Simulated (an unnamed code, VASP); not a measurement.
## BN: VASP beside the unnamed code

```xyz
2
Lattice="0.0000 3.3322 2.4936 1.0677 0.0000 2.4936 1.0677 3.3322 0.0000" Properties=species:S:1:pos:R:3 pbc="T T T"
B     1.0677    3.3322   -0.0249
N     1.0677    3.3322    3.3500
```

Change from the starting cell: strain +e along x and -e along y -0.0733, strain +e along z and -e/2 along x and y +0.1500.

Alike in both runs: functional PBE; dispersion D3(BJ); k mesh 12 × 12 × 12; occupations gaussian, width 0.05 eV; no spin polarisation.

The unnamed code relaxed the structure, and its values are those at the end. VASP's run is a single point on that final structure, the one shown.

```csv
,VASP,unnamed code
version,VASP 6.6.1,unnamed code
potentials or method,"VASP PAW PBE potentials, release 64 (B, N)","scalar-relativistic, plane waves, PAW"
plane-wave cutoff (eV),600,520
valence electrons in the cell,8,8
```

The unnamed code gave:

- gap on the k mesh at the Fermi level (eV): 0.66
- least direct gap on the mesh (eV): 2.05
- pressure (GPa): 17.8
- rms of the force components (eV/Å): 0.005

**Question.** Which values does VASP return?

**Answer.** gap on the k mesh at the Fermi level (eV): 0.66; least direct gap on the mesh (eV): 2.05; pressure (GPa): 17.9; rms of the force components (eV/Å): 0.026.

The unnamed code's warnings: stress scf threshold loose.

How long it took:

|  | VASP | unnamed code |
| --- | --- | --- |
| wall time | not given | 12 s |
| run on | 1 core | 1 thread |
| processor | Intel Xeon 8259CL | AMD EPYC 9R45 (Zen 5) |
| launch command | `mpirun -np 1 vasp_std > vasp.out` | `dft run input.yaml --threads 1 --pin off --max-ram 2048MiB --backend cpu --events-out ev --progress --plain --runs-dir out` |

Each run was timed once on a host shared with other jobs, which can slow it. The unnamed code's time covers its whole relaxation, of 4 steps. The unnamed code was a development build. These times show the scale of the cost.
